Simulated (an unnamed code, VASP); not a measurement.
# Ta: VASP beside the unnamed code

File INCAR:

```
PREC = Accurate
ENCUT = 520
EDIFF = 1E-6
ISMEAR = 0
SIGMA = 0.1
LREAL = False
LASPH = True
NELM = 60
ALGO = Normal
ISIF = 2
LWAVE = False
LCHARG = True
LDIPOL = True
IDIPOL = 3
DIPOL = 0.5 0.5 0.399
GGA = PE
IVDW = 12
LELF = True
LVHAR = True
LVACPOTAV = True
NBANDS = 78
```

The input KPOINTS:

```
Automatic mesh
0
Gamma
  4 4 1
```

File POSCAR:

```
Ta
1.0
    5.6896945747      0.0000000000      0.0000000000
   -1.8965648582      5.3642954889      0.0000000000
    0.0000000000      0.0000000000     25.7724161668
Ta
12
Direct
    0.2500000000      0.2500000000      0.3104093908
    0.2500000000      0.7500000000      0.3104093908
    0.7500000000      0.2500000000      0.3104093908
    0.7500000000      0.7500000000      0.3104093908
    0.4990775246      0.4984656324      0.3989234618
    0.4989309227     -0.0016554123      0.3956848143
    0.0003284703      0.5011473280      0.3989460245
   -0.0001601960      0.0015220853      0.3982423035
    0.7639869185      0.7472853278      0.4879127189
    0.7233202916      0.2210269747      0.4856757011
    0.2776820406      0.7765994610      0.4879318263
    0.2358198724      0.2569749984      0.4897302374
```

Input for the unnamed code:

```yaml
crystal:
  lattice:
    - [5.6896945747, 0.0, 0.0]
    - [-1.8965648582, 5.3642954889, 0.0]
    - [0.0, 0.0, 25.7724161668]
  atoms:
    - { symbol: Ta, position: [0.25, 0.25, 0.3104093908] }
    - { symbol: Ta, position: [0.25, 0.75, 0.3104093908] }
    - { symbol: Ta, position: [0.75, 0.25, 0.3104093908] }
    - { symbol: Ta, position: [0.75, 0.75, 0.3104093908] }
    - { symbol: Ta, position: [0.4990775246, 0.4984656324, 0.3989234618] }
    - { symbol: Ta, position: [0.4989309227, -0.0016554123, 0.3956848143] }
    - { symbol: Ta, position: [0.0003284703, 0.501147328, 0.3989460245] }
    - { symbol: Ta, position: [-0.000160196, 0.0015220853, 0.3982423035] }
    - { symbol: Ta, position: [0.7639869185, 0.7472853278, 0.4879127189] }
    - { symbol: Ta, position: [0.7233202916, 0.2210269747, 0.4856757011] }
    - { symbol: Ta, position: [0.2776820406, 0.776599461, 0.4879318263] }
    - { symbol: Ta, position: [0.2358198724, 0.2569749984, 0.4897302374] }
basis:
  ecutwfc: 420
kpoints:
  mp_grid: { grid: [4, 4, 1] }
hamiltonian:
  xc: pbe
  dispersion: d3bj
scf:
  occupations: { method: gaussian, width: 0.1 }
output:
  forces: true
  eigenvalues: true
  write_density: true
  volumetric_format: npy
efield:
  axis: 3
  dipole_correction: true
  ramp_width: 0.04
```

Alike in both runs: task single point; functional PBE; dispersion D3(BJ); k mesh 4 × 4 × 1; occupations gaussian, width 0.1 eV; no spin polarisation.

|  | VASP | unnamed code |
| --- | --- | --- |
| version | VASP 6.6.1 | unnamed code |
| potentials or method | VASP PAW PBE potentials, release 64 (Ta_pv) | scalar-relativistic, plane waves, PAW |
| plane-wave cutoff (eV) | 520 | 420 |
| valence electrons in the cell | 132 | 156 |

```tsv
	VASP	unnamed code	unnamed code less VASP
gap on the k mesh at the Fermi level (eV)	none	none	-
rms of the force components (eV/Å)	0.243	0.244	+0.0009
work function, face that differs most (eV)	4.76	4.76	+0.002
```

Atom by atom the forces differ by 0.003 eV/Å (rms over components). A gap of «none» marks a metal or a gap that the smearing closes. VASP's potentials hold 132 valence electrons a cell and the unnamed code's 156, so a difference there can come from the potentials and not from the codes.

Spin-orbit coupling is off throughout.

Run times:

- unnamed code: 16 s of wall time on 4 threads of an Intel Xeon Platinum 8375C (Ice Lake), started by `dft run input.yaml --threads 4 --pin off --max-ram 10240MiB --backend cpu --events-out ev --progress --plain --runs-dir out`.

Each time is that of a single run on a shared host, so it is rough. A time includes anything else that the run computed. The unnamed code was a development build.
